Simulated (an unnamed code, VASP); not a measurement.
**One calculation of AlPt, two programs**

File INCAR:

```
PREC     = Accurate       # precision mode
ENCUT    = 600            # plane-wave cutoff, eV
EDIFF    = 1E-6           # SCF threshold, eV
ISMEAR   = -1             # smearing method
SIGMA    = 0.05           # smearing width, eV
LREAL    = F              # projectors in reciprocal space
LASPH    = T              # aspherical terms in the spheres
NELM     = 80             # most SCF steps
ALGO     = Fast           # electronic algorithm
ISIF     = 3              # what is computed and relaxed
LWAVE    = F              # write WAVECAR
LCHARG   = F              # write CHGCAR
GGA      = PS             # functional
IBRION   = 2              # ionic algorithm
NSW      = 60             # ionic steps
EDIFFG   = -0.01          # ionic threshold
```

KPOINTS

```
Automatic mesh
0
Gamma
  6 6 6
```

File POSCAR:

```
AlPt
1.0
    4.8789320700      0.0000000000      0.0000000000
    0.0000000000      4.8789320700      0.0000000000
    0.0000000000      0.0000000000      4.8789320700
Pt Al
4 4
Direct
    0.8449369400      0.6550630600      0.3449369400
    0.6550630600      0.3449369400      0.8449369400
    0.3449369400      0.8449369400      0.6550630600
    0.1550630600      0.1550630600      0.1550630600
    0.1559679000      0.3440321000      0.6559679000
    0.3440321000      0.6559679000      0.1559679000
    0.6559679000      0.1559679000      0.3440321000
    0.8440321000      0.8440321000      0.8440321000
```

File input.yaml:

```yaml
crystal:
  lattice:
    - [4.87893207, 0.0, 0.0]
    - [0.0, 4.87893207, 0.0]
    - [0.0, 0.0, 4.87893207]
  atoms:
    - { symbol: Pt, position: [0.84493694, 0.65506306, 0.34493694] }
    - { symbol: Pt, position: [0.65506306, 0.34493694, 0.84493694] }
    - { symbol: Pt, position: [0.34493694, 0.84493694, 0.65506306] }
    - { symbol: Pt, position: [0.15506306, 0.15506306, 0.15506306] }
    - { symbol: Al, position: [0.1559679, 0.3440321, 0.6559679] }
    - { symbol: Al, position: [0.3440321, 0.6559679, 0.1559679] }
    - { symbol: Al, position: [0.6559679, 0.1559679, 0.3440321] }
    - { symbol: Al, position: [0.8440321, 0.8440321, 0.8440321] }
hamiltonian:
  xc: pbesol
  pseudopotentials: { kind: paw }
kpoints:
  mp_grid: { grid: [6, 6, 6] }
scf:
  occupations: { method: fermi_dirac, width: 0.05 }
output:
  forces: true
  stress: true
  eigenvalues: true
  write_density: true
  write_potential: true
  elf: true
  volumetric_format: npy
relax:
  f_tol: 0.01
  max_steps: 40
  cell: { stress_tol: 0.05 }
```

Alike in both runs: task relaxation of cell and atoms; functional PBEsol; k mesh 6 × 6 × 6; occupations fermi-dirac, width 0.05 eV; no spin polarisation.

|  | VASP | unnamed code |
| --- | --- | --- |
| version | VASP 6.6.1 | unnamed code |
| potentials or method | VASP PAW PBE potentials, release 64 (Pt, Al) | unnamed-code PAW |
| plane-wave cutoff (eV) | 600 | 420 |
| valence electrons in the cell | 52 | 84 |

```tsv
	VASP	unnamed code	unnamed code less VASP
gap on the k mesh at the Fermi level, each at its own relaxed structure (eV)	none	none	-
relaxed volume (Å³/atom)	14.42	14.43	+0.004
relaxed length of the cell vector where the two differ most in proportion (Å)	4.868	4.869	+0.0004
```

VASP's potentials were made for PBE, not for PBEsol. A gap of «none» marks a metal or a gap that the smearing closes. VASP's potentials hold 52 valence electrons a cell and the unnamed code's 84, so a difference there can come from the potentials and not from the codes.

Spin-orbit coupling is off throughout. Noted on the unnamed code's run: the plane-wave basis is chosen anew once the cell has moved, so the energies of steps on either side of that aren't comparable.

Run times:

|  | VASP | unnamed code |
| --- | --- | --- |
| wall time | not given | 31 s |
| run on | 1 core | 4 threads |
| processor | Intel Xeon 6975P-C (Granite Rapids) | AMD EPYC 7R43 (Zen 3) |
| launch command | `mpirun -np 1 vasp_std > vasp.out` | `dft run input.yaml --threads 4 --pin off --max-ram 11264MiB --backend cpu --events-out ev --progress --plain --runs-dir out` |

Each time is that of a single run on a shared host, so it is rough. The unnamed code's time covers its whole relaxation, of 5 steps. The unnamed code was a development build.
